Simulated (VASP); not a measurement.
# InSb in VASP: further runs, part 2 of 2

VASP 6.6.1.

## 5. Single point, PBE+D3(BJ)

INCAR reads:

```
PREC = Accurate ; ENCUT = 400
EDIFF = 1E-6 ; ISMEAR = 0
SIGMA = 0.05 ; LREAL = F
LASPH = T ; NELM = 120
ALGO = Normal ; ISIF = 2
LWAVE = F ; LCHARG = F
LDIPOL = T ; IDIPOL = 3
DIPOL = 0.5 0.5 0.400 ; GGA = PE
IVDW = 12 ; NBANDS = 26
GGA_COMPAT = F ; NELMDL = -8
```

KPOINTS reads:

```
Automatic mesh
0
Gamma
  6 6 1
```

POSCAR reads:

```
InSb
1.0
    4.6453219063      0.0000000000      0.0000000000
   -2.3226609532      4.0229667796      0.0000000000
    0.0000000000      0.0000000000     19.0491162848
In Sb
2 2
Direct
    0.3333333333      0.6666666667      0.2768925374
    0.3333333333      0.6666666667      0.5642842494
    0.6666666667      0.3333333333      0.2362314310
    0.6666666667      0.3333333333      0.5236231431
```

Potentials or basis: VASP PAW PBE potentials, release 64 (In_d, Sb).

Run with:

```sh
> cat potpaw_PBE.64/In_d/POTCAR potpaw_PBE.64/Sb/POTCAR > POTCAR
> mpirun -np 1 vasp_std > vasp.out
```

OUTCAR:

```text
PREC = Accurate
   ENCUT = 400
   EDIFF = 1E-6
   ISMEAR = 0
   LREAL = F
   LASPH = T
   NELM = 120
   ISIF = 2
   GGA = PE
   IVDW = 12
   NELMDL = -8
 IVDW          = 12

 ion  position               nearest neighbor table
   1  0.333  0.667  0.277-   3 2.79   3 2.79   3 2.79
   2  0.333  0.667  0.564-   4 2.79   4 2.79   4 2.79
   3  0.667  0.333  0.236-   1 2.79   1 2.79   1 2.79
   4  0.667  0.333  0.524-   2 2.79   2 2.79   2 2.79

  LATTYP: Found a hexagonal cell.
 ALAT       =     4.6453219063
 C/A-ratio  =     4.1007096320

  Lattice vectors:

 A1 = (   4.6453219063,   0.0000000000,   0.0000000000)
 A2 = (  -2.3226609532,   4.0229667796,   0.0000000000)
 A3 = (   0.0000000000,   0.0000000000,  19.0491162848)

Analysis of symmetry for initial positions (statically):
=====================================================================
 Subroutine PRICEL returns:
 Original cell was already a primitive cell.

 Routine SETGRP: Setting up the symmetry group for a
 hexagonal supercell.

 Subroutine GETGRP returns: Found  6 space group operations
 (whereof  6 operations were pure point group operations)
 out of a pool of 24 trial point group operations.

The static configuration has the point symmetry C_3v.

Analysis of symmetry for dynamics (positions and initial velocities):
=====================================================================
 Subroutine PRICEL returns:
 Original cell was already a primitive cell.

 Routine SETGRP: Setting up the symmetry group for a
 hexagonal supercell.

 Subroutine GETGRP returns: Found  6 space group operations
 (whereof  6 operations were pure point group operations)
 out of a pool of 24 trial point group operations.

The dynamic configuration has the point symmetry C_3v.

 Subroutine INISYM returns: Found  6 space group operations
 (whereof  6 operations are pure point group operations),
 and found     1 'primitive' translations

----------------------------------------------------------------------------------------

                                     Primitive cell

  volume of cell :     355.9894

  direct lattice vectors                    reciprocal lattice vectors
     4.645321906  0.000000000  0.000000000     0.215270334  0.124286385  0.000000000
    -2.322660953  4.022966780  0.000000000     0.000000000  0.248572771  0.000000000
     0.000000000  0.000000000 19.049116285     0.000000000  0.000000000  0.052495874

  length of vectors
     4.645321906  4.645321906 19.049116285     0.248572771  0.248572771  0.052495874

  position of ions in fractional coordinates (direct lattice)
     0.333333333  0.666666667  0.276892537
     0.333333333  0.666666667  0.564284249
     0.666666667  0.333333333  0.236231431
     0.666666667  0.333333333  0.523623143

  ion indices of the primitive-cell ions
   primitive index   ion index
                 1           1
                 2           2
                 3           3
                 4           4

----------------------------------------------------------------------------------------

 KPOINTS: Automatic mesh

[... 23 lines left out ...]
            Coordinates               Weight
  0.000000  0.000000  0.000000      1.000000
  0.166667  0.000000  0.000000      6.000000
  0.333333 -0.000000  0.000000      6.000000
  0.500000  0.000000  0.000000      3.000000
  0.166667  0.166667  0.000000      6.000000
  0.333333  0.166667  0.000000     12.000000
  0.333333  0.333333  0.000000      2.000000
   k-points           NKPTS =      7   k-points in BZ     NKDIM =      7   number of bands    NBANDS=     26
   number of dos      NEDOS =    301   number of ions     NIONS =      4
   total plane-waves  NPLWV = 113400
   dimension x,y,z NGX =    30 NGY =   30 NGZ =  126
   dimension x,y,z NGXF=    60 NGYF=   60 NGZF=  252
   ions per type =               2   2
   NGX,Y,Z   is equivalent  to a cutoff of  10.74, 10.74, 11.00 a.u.
   NGXF,Y,Z  is equivalent  to a cutoff of  21.47, 21.47, 21.99 a.u.
 SYSTEM =  unknown system
   PREC   = accura    normal or accurate (medium, high low for compatibility)
   ISTART =      0    job   : 0-new  1-cont  2-samecut
   ICHARG =      2    charge: 1-file 2-atom 10-const
   ISPIN  =      1    spin polarized calculation?
   LNONCOLLINEAR =      F non collinear calculations
   LSORBIT =      F    spin-orbit coupling
   LASPH  =      T    aspherical Exc in radial PAW
   ENCUT  =  400.0 eV  29.40 Ry    5.42 a.u.   7.58  7.58 31.06*2*pi/ulx,y,z
   NELM   =    120;   NELMIN=  2; NELMDL= -8     # of ELM steps
   EDIFF  = 0.1E-05   stopping-criterion for ELM
   LREAL  =      F    real-space projection
   EDIFFG = 0.1E-04   stopping-criterion for IOM
   NSW    =      0    number of steps for IOM
   IBRION =     -1    ionic relax: 0-MD 1-quasi-New 2-CG
   NFREE  =      0    steps in history (QN), initial steepest desc. (CG)
   ISIF   =      2    stress and relaxation
   ISYM   =      2    0-nonsym 1-usesym 2-fastsym
   POTIM  = 0.5000    time-step for ionic-motion
   TEBEG  =    0.0;   TEEND  =   0.0 temperature during run
   PSTRESS=    0.0 pullay stress
   NELECT =      36.0000    total number of electrons
   NUPDOWN=      -1.0000    fix difference up-down
   EMIN   =  10.00;   EMAX   =-10.00  energy-range for DOS
   EFERMI =   0.00;   METHOD = LEGACY
   ISMEAR =     0;   SIGMA  =   0.05  broadening in eV -4-tet -1-fermi 0-gaus
   EFERMI_NEDOS =   21; number of points for ismear=-14 and -15
   IALGO  =     38    algorithm
   IMIX   =      4    mixing-type and parameters
     AMIX     =   0.40;   BMIX     =  1.00
     AMIX_MAG =   1.60;   BMIX_MAG =  1.00
  volume/ion in A,a.u.               =      89.00       600.58
  Fermi-wavevector in a.u.,A,eV,Ry     =   0.762717  1.441326  7.915011  0.581737
  Thomas-Fermi vector in A             =   1.862240
   LORBIT       =      0    0 simple, 1 ext, 2 COOP (PROOUT), +10 PAW based schemes
   GGA     = PE    functional components
   LHFCALC =     F    Hartree Fock is set to
   AEXX    =    0.0000 exact exchange contribution
   IVDW    =    12    specifies the selected vdW correction
   LEPSILON=     F    determine dielectric tensor
   LRPA    =     F    only Hartree local field effects (RPA)
 non-spin polarized calculation
 Gauss-broadening in eV      SIGMA  =   0.05
  energy-cutoff  :      400.00
  volume of cell :      355.99
 maximum number of plane-waves:      6493
   NGX = 15   NGY = 15   NGZ = 63

 number of electron      36.0000020 magnetization

 dipolmoment           0.000000      0.000000     -0.132376 electrons x Angstroem

 Free energy of the ion-electron system (eV)
  ---------------------------------------------------
  ext. energy  EPLUGINS =         0.00000000
  ---------------------------------------------------
  free energy    TOTEN  =       -12.36977893 eV

  energy without entropy =      -12.36944370  energy(sigma->0) =      -12.36961132

 E-fermi :  -0.8154     XC(G=0):  -4.2663

 val. band max:       -0.8898580003   @ k =   0.0000   0.0000   0.0000
 cond. band min:      -0.7519600647   @ k =   0.0000   0.0000   0.0000
 fundamental gap:      0.1378979356
 Fermi energy:        -0.8154052664

 k-point     1 :       0.0000    0.0000    0.0000
  band No.  band energies     occupation
      1     -15.7114      2.00000
      2     -15.6469      2.00000
      3     -15.6469      2.00000
      4     -15.5714      2.00000
      5     -15.5714      2.00000
      6     -15.1228      2.00000
[... 192 lines left out ...]
     25       4.3062      0.00000
     26       4.9142      0.00000

------------------------ aborting loop because EDIFF is reached ----------------------------------------

 vacuum level on the upper side and lower side of the slab       (xc-potential included)        -0.686         0.516

 Edisp (eV)   -0.68841

 E8    (eV) :    -0.3378

  FORCE on cell =-STRESS in cart. coord.  units (eV):
  Direction    XX          YY          ZZ          XY          YZ          ZX
  --------------------------------------------------------------------------------------
  -------------------------------------------------------------------------------------
  Total      -0.13397    -0.13397    -0.41481     0.00000    -0.00000    -0.00000
  in kB      -0.60294    -0.60294    -1.86689     0.00000    -0.00000    -0.00000
  external pressure =       -1.02 kB  Pullay stress =        0.00 kB

 VOLUME and BASIS-vectors are now :
 -----------------------------------------------------------------------------
  energy-cutoff  :      400.00
  volume of cell :      355.99
      direct lattice vectors                 reciprocal lattice vectors
     4.645321906  0.000000000  0.000000000     0.215270334  0.124286385  0.000000000
    -2.322660953  4.022966780  0.000000000     0.000000000  0.248572771  0.000000000
     0.000000000  0.000000000 19.049116285     0.000000000  0.000000000  0.052495874

 POSITION                                       TOTAL-FORCE (eV/Angst)
 -----------------------------------------------------------------------------------
     -0.00000      2.68198      5.27456         0.000000     -0.000000      0.075468
     -0.00000      2.68198     10.74912        -0.000000      0.000000      0.004466
      2.32266      1.34099      4.50000        -0.000000      0.000000      0.003487
      2.32266      1.34099      9.97456        -0.000000      0.000000     -0.083421
 -----------------------------------------------------------------------------------
    total drift:                                0.000001     -0.000000     -0.000298

  FREE ENERGIE OF THE ION-ELECTRON SYSTEM (eV)
  ---------------------------------------------------
  free  energy   TOTEN  =       -13.0581903187 eV

  energy  without entropy=      -13.0578550955  energy(sigma->0) =      -13.05802271

 vacuum level on the upper side and lower side of the slab         2.843         4.141
```

OSZICAR:

```text
N       E                     dE             d eps       ncg     rms          rms(c)
DAV:   1     0.234600065025E+03    0.23460E+03   -0.12405E+04   404   0.900E+02
DAV:   2     0.665455392797E+01   -0.22795E+03   -0.22432E+03   408   0.258E+02
DAV:   3    -0.121796114139E+02   -0.18834E+02   -0.18743E+02   470   0.100E+02
[... 16 lines left out ...]
DAV:  20    -0.123697305418E+02   -0.34317E-04   -0.13264E-06   342   0.758E-03    0.177E-03
DAV:  21    -0.123697659846E+02   -0.35443E-04   -0.11585E-06   328   0.406E-03    0.783E-04
DAV:  22    -0.123697753265E+02   -0.93419E-05   -0.30787E-07   308   0.222E-03    0.434E-04
DAV:  23    -0.123697781297E+02   -0.28032E-05   -0.10610E-07   284   0.139E-03    0.249E-04
DAV:  24    -0.123697789274E+02   -0.79761E-06   -0.10815E-07   288   0.100E-03
   1 F= -.13058190E+02 E0= -.13058023E+02  d E =-.335223E-03
```

stdout:

```text
POSCAR found type information on POSCAR InSb
 POSCAR found :  2 types and       4 ions
 scaLAPACK will be used
 LDA part: xc-table for (Slater+PW92), standard interpolation
 POSCAR, INCAR and KPOINTS ok, starting setup
 FFT: planning ... GRIDC
 FFT: planning ... GRID_SOFT
 FFT: planning ... GRID
 WAVECAR not read
 entering main loop
```

Wall time 62 s (1 thread of Intel Xeon Platinum 8559C (Emerald Rapids), shared host); peak memory 0.34 GiB.

What came out:

```yaml
Free_energy: -13.0582 eV
Largest_force: 0.083 eV/Å
Band_gap_on_the_k_mesh: 0.14 eV, direct
Dispersion_energy_per_atom: -0.172 eV
```

Forces in eV/Å, atoms in the order of the input:
```
In   0.000  0.000  0.075
In   0.000  0.000  0.004
Sb   0.000  0.000  0.003
Sb   0.000  0.000 -0.083
```

Levels at points of the mesh, in eV from the valence-band top:
| k point | band 16 | band 17 | band 18 | band 19 | band 20 | band 21 |
| --- | --- | --- | --- | --- | --- | --- |
| (0.00, 0.00, 0.00) | -0.60 | 0.00 | 0.00 | 0.14 | 0.74 | 2.19 |
| (0.50, 0.00, 0.00) | -1.16 | -1.16 | -0.49 | 0.65 | 1.27 | 1.75 |

Caveat: spin-orbit coupling is left out, which moves the levels of the heavy elements.
